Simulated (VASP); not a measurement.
# Be3N2 (R3m) in VASP: single point with LDA

Aim: the single point of Be3N2 with LDA.

Everything below comes from runs of VASP 6.6.1. Logs are shortened: lines on timing, memory, paths and dates and some standing lists are left out, and cuts for length are marked.

## Step 1: The cell of the first run

Symmetry: R3m, No. 160, trigonal system. The conventional cell has a = 2.840 Å, b = 2.840 Å, c = 14.599 Å, α = 90.00°, β = 90.00°, γ = 120.00°. Be (site symmetry 3m) has 4 N at 1.65 to 2.20 Å and 3 Be at 2.23 Å within 2.3 Å. Within 2.3 Å of Be (site symmetry 3m) lie 4 N at 1.66 to 1.84 Å and 3 Be at 2.24 Å. Be (site symmetry 3m) has 4 N at 1.68 to 1.78 Å and 6 Be at 2.23 to 2.24 Å within 2.3 Å. Within 2.2 Å of N (site symmetry 3m) lie 5 Be at 1.65 to 1.68 Å. N (site symmetry 3m) has 7 Be at 1.78 to 2.20 Å within 2.4 Å.

## Step 2: Single point, LDA

Input file INCAR:

```
PREC = Accurate ; ENCUT = 600
EDIFF = 1E-6 ; ISMEAR = 0
SIGMA = 0.01 ; LREAL = F
LASPH = T ; NELM = 120
ALGO = Normal ; ISIF = 2
LWAVE = F ; LCHARG = F
NBANDS = 16 ; GGA_COMPAT = F
```

Input file KPOINTS:

```
regular mesh
0
Gamma
  8 8 8
```

Input file POSCAR:

```
Be3N2
1.0
    1.4198050600      0.8197248300      4.8662156600
   -1.4198050600      0.8197248300      4.8662156600
    0.0000000000     -1.6394496600      4.8662156600
Be N
3 2
Direct
    0.8590010800      0.8590010800      0.8590010800
    0.3176945600      0.3176945600      0.3176945600
    0.0888067700      0.0888067700      0.0888067700
    0.2041626800      0.2041626800      0.2041626800
    0.7084349100      0.7084349100      0.7084349100
```

Potentials or basis: VASP PAW LDA potentials, release 64 (Be, N).

Launch:

```console
cat potpaw_LDA.64/Be/POTCAR potpaw_LDA.64/N/POTCAR > POTCAR
mpirun -np 1 vasp_std > vasp.out
```

OUTCAR:

```text
PREC = Accurate
   ENCUT = 600
   EDIFF = 1E-6
   ISMEAR = 0
   LREAL = F
   LASPH = T
   NELM = 120
   ISIF = 2

 ion  position               nearest neighbor table
   1  0.859  0.859  0.859-   4 1.65   4 1.65   4 1.65   3 2.23   3 2.23   3 2.23
   2  0.318  0.318  0.318-   4 1.66   5 1.84   5 1.84   5 1.84   3 2.24   3 2.24   3 2.24
   3  0.089  0.089  0.089-   4 1.68   5 1.78   5 1.78   5 1.78   1 2.23   1 2.23   1 2.23   2 2.24
                             2 2.24   2 2.24
   4  0.204  0.204  0.204-   1 1.65   1 1.65   1 1.65   2 1.66   3 1.68
   5  0.708  0.708  0.708-   3 1.78   3 1.78   3 1.78   2 1.84   2 1.84   2 1.84

  LATTYP: Found a trigonal (rhomboedric) cell.
 ALAT       =     5.1349634911
 COS(alpha) =     0.8470981599

  Lattice vectors:

 A1 = (   1.4198050600,   0.8197248300,   4.8662156600)
 A2 = (  -1.4198050600,   0.8197248300,   4.8662156600)
 A3 = (   0.0000000000,  -1.6394496600,   4.8662156600)

Analysis of symmetry for initial positions (statically):
=====================================================================
 Subroutine PRICEL returns:
 Original cell was already a primitive cell.

 Routine SETGRP: Setting up the symmetry group for a
 trigonal (rhombohedral) supercell.

 Subroutine GETGRP returns: Found  6 space group operations
 (whereof  6 operations were pure point group operations)
 out of a pool of 12 trial point group operations.

The static configuration has the point symmetry C_3v.

Analysis of symmetry for dynamics (positions and initial velocities):
=====================================================================
 Subroutine PRICEL returns:
 Original cell was already a primitive cell.

 Routine SETGRP: Setting up the symmetry group for a
 trigonal (rhombohedral) supercell.

 Subroutine GETGRP returns: Found  6 space group operations
 (whereof  6 operations were pure point group operations)
 out of a pool of 12 trial point group operations.

The dynamic configuration has the point symmetry C_3v.

 Subroutine INISYM returns: Found  6 space group operations
 (whereof  6 operations are pure point group operations),
 and found     1 'primitive' translations

----------------------------------------------------------------------------------------

                                     Primitive cell

  volume of cell :      33.9813

  direct lattice vectors                    reciprocal lattice vectors
     1.419805060  0.819724830  4.866215660     0.352161021  0.203320261  0.068499499
    -1.419805060  0.819724830  4.866215660    -0.352161021  0.203320261  0.068499499
     0.000000000 -1.639449660  4.866215660     0.000000000 -0.406640523  0.068499499

  length of vectors
     5.134963491  5.134963491  5.134963489     0.412369610  0.412369610  0.412369611

  position of ions in fractional coordinates (direct lattice)
     0.859001080  0.859001080  0.859001080
     0.317694560  0.317694560  0.317694560
     0.088806770  0.088806770  0.088806770
     0.204162680  0.204162680  0.204162680
     0.708434910  0.708434910  0.708434910

  ion indices of the primitive-cell ions
   primitive index   ion index
                 1           1
                 2           2
                 3           3
                 4           4
                 5           5

----------------------------------------------------------------------------------------

 KPOINTS: regular mesh

Automatic generation of k-mesh.
 Grid dimensions read from file:
 generate k-points for:    8    8    8

 Generating k-lattice:

  Cartesian coordinates                     Fractional coordinates (reciprocal lattice)
     0.044020128  0.025415033  0.008562437     0.125000000  0.000000000 -0.000000000
    -0.044020128  0.025415033  0.008562437     0.000000000  0.125000000 -0.000000000
     0.000000000 -0.050830065  0.008562437    -0.000000000 -0.000000000  0.125000000

  Length of vectors
     0.051546201  0.051546201  0.051546201

  Shift w.r.t. Gamma in fractional coordinates (k-lattice)
     0.000000000  0.000000000  0.000000000

 Subroutine IBZKPT returns following result:
 ===========================================

 Found     65 irreducible k-points:

 Following reciprocal coordinates:
            Coordinates               Weight
  0.000000  0.000000  0.000000      1.000000
  0.125000  0.000000 -0.000000      6.000000
  0.250000  0.000000 -0.000000      6.000000
  0.375000 -0.000000 -0.000000      6.000000
  0.500000  0.000000 -0.000000      3.000000
  0.125000  0.125000 -0.000000      6.000000
[... 16 lines left out ...]
  0.250000  0.125000  0.125000      6.000000
  0.375000  0.125000  0.125000      6.000000
 [... further k-points ...]
   k-points           NKPTS =     65   k-points in BZ     NKDIM =     65   number of bands    NBANDS=     16
   number of dos      NEDOS =    301   number of ions     NIONS =      5
   total plane-waves  NPLWV =  74088
   dimension x,y,z NGX =    42 NGY =   42 NGZ =   42
   dimension x,y,z NGXF=    84 NGYF=   84 NGZF=   84
   ions per type =               3   2
   NGX,Y,Z   is equivalent  to a cutoff of  13.60, 13.60, 13.60 a.u.
   NGXF,Y,Z  is equivalent  to a cutoff of  27.20, 27.20, 27.20 a.u.
 SYSTEM =  unknown system
   PREC   = accura    normal or accurate (medium, high low for compatibility)
   ISTART =      0    job   : 0-new  1-cont  2-samecut
   ICHARG =      2    charge: 1-file 2-atom 10-const
   ISPIN  =      1    spin polarized calculation?
   LNONCOLLINEAR =      F non collinear calculations
   LSORBIT =      F    spin-orbit coupling
   LASPH  =      T    aspherical Exc in radial PAW
   ENCUT  =  600.0 eV  44.10 Ry    6.64 a.u.  10.26 10.26 10.26*2*pi/ulx,y,z
   NELM   =    120;   NELMIN=  2; NELMDL= -5     # of ELM steps
   EDIFF  = 0.1E-05   stopping-criterion for ELM
   LREAL  =      F    real-space projection
   EDIFFG = 0.1E-04   stopping-criterion for IOM
   NSW    =      0    number of steps for IOM
   IBRION =     -1    ionic relax: 0-MD 1-quasi-New 2-CG
   NFREE  =      0    steps in history (QN), initial steepest desc. (CG)
   ISIF   =      2    stress and relaxation
   ISYM   =      2    0-nonsym 1-usesym 2-fastsym
   POTIM  = 0.5000    time-step for ionic-motion
   TEBEG  =    0.0;   TEEND  =   0.0 temperature during run
   PSTRESS=    0.0 pullay stress
   NELECT =      16.0000    total number of electrons
   NUPDOWN=      -1.0000    fix difference up-down
   EMIN   =  10.00;   EMAX   =-10.00  energy-range for DOS
   EFERMI =   0.00;   METHOD = LEGACY
   ISMEAR =     0;   SIGMA  =   0.01  broadening in eV -4-tet -1-fermi 0-gaus
   EFERMI_NEDOS =   21; number of points for ismear=-14 and -15
   IALGO  =     38    algorithm
   IMIX   =      4    mixing-type and parameters
     AMIX     =   0.40;   BMIX     =  1.00
     AMIX_MAG =   1.60;   BMIX_MAG =  1.00
  volume/ion in A,a.u.               =       6.80        45.86
  Fermi-wavevector in a.u.,A,eV,Ry     =   1.273606  2.406766 22.069625  1.622072
  Thomas-Fermi vector in A             =   2.406420
   LORBIT       =      0    0 simple, 1 ext, 2 COOP (PROOUT), +10 PAW based schemes
   GGA     = CA    functional components
   LHFCALC =     F    Hartree Fock is set to
   AEXX    =    0.0000 exact exchange contribution
   IVDW    =     0    specifies the selected vdW correction
   LEPSILON=     F    determine dielectric tensor
   LRPA    =     F    only Hartree local field effects (RPA)
 non-spin polarized calculation
 Gauss-broadening in eV      SIGMA  =   0.01
  energy-cutoff  :      600.00
  volume of cell :       33.98
 maximum number of plane-waves:      1145
 NGX is ok and might be reduce to    42

 number of electron      16.0000000 magnetization

 Free energy of the ion-electron system (eV)
  ---------------------------------------------------
  ext. energy  EPLUGINS =         0.00000000
  ---------------------------------------------------
  free energy    TOTEN  =       -36.70117671 eV

  energy without entropy =      -36.70117671  energy(sigma->0) =      -36.70117671

 E-fermi :   5.7649     XC(G=0): -11.5959

 val. band max:        5.6756718930   @ k =   0.0000   0.0000   0.0000
 cond. band min:       8.3697389290   @ k =   0.5000   0.5000  -0.0000
 fundamental gap:      2.6940670360
 Fermi energy:         5.7649363025

 k-point     1 :       0.0000    0.0000    0.0000
  band No.  band energies     occupation
      1     -10.5801      2.00000
      2      -8.3563      2.00000
      3      -1.9239      2.00000
      4       4.4701      2.00000
      5       4.4701      2.00000
      6       5.2218      2.00000
[... 8 lines left out ...]
     15      17.1851      0.00000
     16      18.0625      0.00000

 k-point     2 :       0.1250    0.0000   -0.0000
  band No.  band energies     occupation
      1     -10.3543      2.00000
      2      -8.2260      2.00000
      3      -1.6359      2.00000
      4       3.4276      2.00000
      5       4.1299      2.00000
      6       4.6905      2.00000
[... 8 lines left out ...]
     15      17.9044      0.00000
     16      19.3551      0.00000

 k-point     3 :       0.2500    0.0000   -0.0000
  band No.  band energies     occupation
      1      -9.7110      2.00000
      2      -7.8967      2.00000
      3      -0.8386      2.00000
      4       1.3527      2.00000
      5       2.8508      2.00000
      6       3.4370      2.00000
[... 8 lines left out ...]
     15      18.5816      0.00000
     16      19.0378      0.00000

 k-point     4 :       0.3750   -0.0000   -0.0000
  band No.  band energies     occupation
      1      -8.7952      2.00000
      2      -7.6120      2.00000
      3      -0.8213      2.00000
      4       0.6816      2.00000
      5       1.2834      2.00000
      6       2.8669      2.00000
[... 8 lines left out ...]
     15      18.9080      0.00000
     16      19.0514      0.00000

 k-point     5 :       0.5000    0.0000   -0.0000
  band No.  band energies     occupation
      1      -8.1229      2.00000
      2      -7.6883      2.00000
      3      -1.5105      2.00000
      4       0.5042      2.00000
      5       1.9738      2.00000
      6       2.5868      2.00000
[... 8 lines left out ...]
     15      18.6225      0.00000
     16      18.6769      0.00000

 k-point     6 :       0.1250    0.1250   -0.0000
  band No.  band energies     occupation
      1     -10.3391      2.00000
      2      -8.2619      2.00000
      3      -1.5610      2.00000
      4       3.5117      2.00000
      5       4.0243      2.00000
      6       4.4082      2.00000
[... 8 lines left out ...]
     15      17.9208      0.00000
     16      19.2796      0.00000
[... 267 lines left out ...]
 k-point    21 :       0.5000    0.5000   -0.0000
  band No.  band energies     occupation
      1      -8.2080      2.00000
      2      -7.5259      2.00000
      3      -1.9754      2.00000
      4       0.0377      2.00000
      5       2.1633      2.00000
      6       2.1694      2.00000
[... 8 lines left out ...]
     15      20.5834      0.00000
     16      20.6773      0.00000

 k-point    22 :       0.1250    0.1250    0.1250
  band No.  band energies     occupation
      1     -10.5336      2.00000
      2      -8.4686      2.00000
      3      -1.6928      2.00000
      4       4.4943      2.00000
      5       4.4943      2.00000
      6       4.8478      2.00000
[... 8 lines left out ...]
     15      17.2379      0.00000
     16      18.0448      0.00000

 k-point    23 :       0.2500    0.1250    0.1250
  band No.  band energies     occupation
      1     -10.2791      2.00000
      2      -8.3961      2.00000
      3      -1.2778      2.00000
      4       3.3399      2.00000
      5       4.2563      2.00000
      6       4.4279      2.00000
[... 8 lines left out ...]
     15      17.9796      0.00000
     16      19.1347      0.00000

 k-point    24 :       0.3750    0.1250    0.1250
  band No.  band energies     occupation
      1      -9.6145      2.00000
      2      -8.0835      2.00000
      3      -0.5012      2.00000
      4       1.3505      2.00000
      5       2.9416      2.00000
      6       3.5309      2.00000
[... 8 lines left out ...]
     15      18.5098      0.00000
     16      18.6977      0.00000

 [... further k-points ...]

------------------------ aborting loop because EDIFF is reached ----------------------------------------

  FORCE on cell =-STRESS in cart. coord.  units (eV):
  Direction    XX          YY          ZZ          XY          YZ          ZX
  --------------------------------------------------------------------------------------
  -------------------------------------------------------------------------------------
  Total       -1.4934832     -1.4934832     -1.5234038      0.0000000      0.0000000     -0.0000000
  in kB      -70.4160271    -70.4160265    -71.8267464      0.0000000      0.0000000     -0.0000000
  external PRESSURE =     -70.8862667 kB  Pullay stress =       0.0000000 kB

 VOLUME and BASIS-vectors are now :
 -----------------------------------------------------------------------------
  energy-cutoff  :      600.00
  volume of cell :       33.98
      direct lattice vectors                 reciprocal lattice vectors
     1.419805060  0.819724830  4.866215660     0.352161021  0.203320261  0.068499499
    -1.419805060  0.819724830  4.866215660    -0.352161021  0.203320261  0.068499499
     0.000000000 -1.639449660  4.866215660     0.000000000 -0.406640523  0.068499499

 POSITION                                       TOTAL-FORCE (eV/Angst)
 -----------------------------------------------------------------------------------
      0.00000      0.00000     12.54025         0.000000     -0.000000      0.019368
      0.00000      0.00000      4.63791         0.000000      0.000000     -0.058725
      0.00000      0.00000      1.29646         0.000000     -0.000000      0.046942
      0.00000      0.00000      2.98050         0.000000      0.000000     -0.040488
      0.00000      0.00000     10.34219         0.000000     -0.000000      0.032903
 -----------------------------------------------------------------------------------
    total drift:                                0.000000      0.000000     -0.001152

  FREE ENERGIE OF THE ION-ELECTRON SYSTEM (eV)
  ---------------------------------------------------
  free  energy   TOTEN  =       -36.7011767118 eV

  energy  without entropy=      -36.7011767118  energy(sigma->0) =      -36.70117671
```

Run time: 2.5 min. Hardware: 1 thread of Intel Xeon 8481C, shared host; peak memory 0.21 GiB.

Results:

```yaml
Free_energy: -36.7012 eV
Pressure: -7.1 GPa
Largest_force: 0.059 eV/Å
Band_gap_on_the_k_mesh: 2.69 eV (least direct gap 3.76 eV)
```

Forces in eV/Å, atoms in the order of the input:
```
Be   0.000  0.000  0.019
Be   0.000  0.000 -0.059
Be   0.000  0.000  0.047
N    0.000  0.000 -0.040
N    0.000  0.000  0.033
```

Stress tensor (GPa, compression positive):
```
-7.04  0.00  0.00
 0.00 -7.04  0.00
 0.00  0.00 -7.18
```

Levels at points of the mesh, in eV from the valence-band top:
| k point | band 4 | band 5 | band 6 | band 7 | band 8 | band 9 | band 10 | band 11 | band 12 | band 13 |
| --- | --- | --- | --- | --- | --- | --- | --- | --- | --- | --- |
| (0.00, 0.00, 0.00) | -1.21 | -1.21 | -0.45 | 0.00 | 0.00 | 6.12 | 7.77 | 8.15 | 8.15 | 10.70 |
| (0.50, 0.00, 0.00) | -5.17 | -3.70 | -3.09 | -3.02 | -2.10 | 5.44 | 6.54 | 10.22 | 10.39 | 11.57 |
| (0.50, 0.50, 0.00) | -5.64 | -3.51 | -3.51 | -1.35 | -1.07 | 2.69 | 7.58 | 8.83 | 9.44 | 11.07 |
| (0.50, 0.50, 0.50) | -3.48 | -0.99 | -0.99 | -0.34 | -0.34 | 6.99 | 8.79 | 8.91 | 8.91 | 9.97 |

Caveat: the cell stands under tension. A k mesh can miss the band edges.
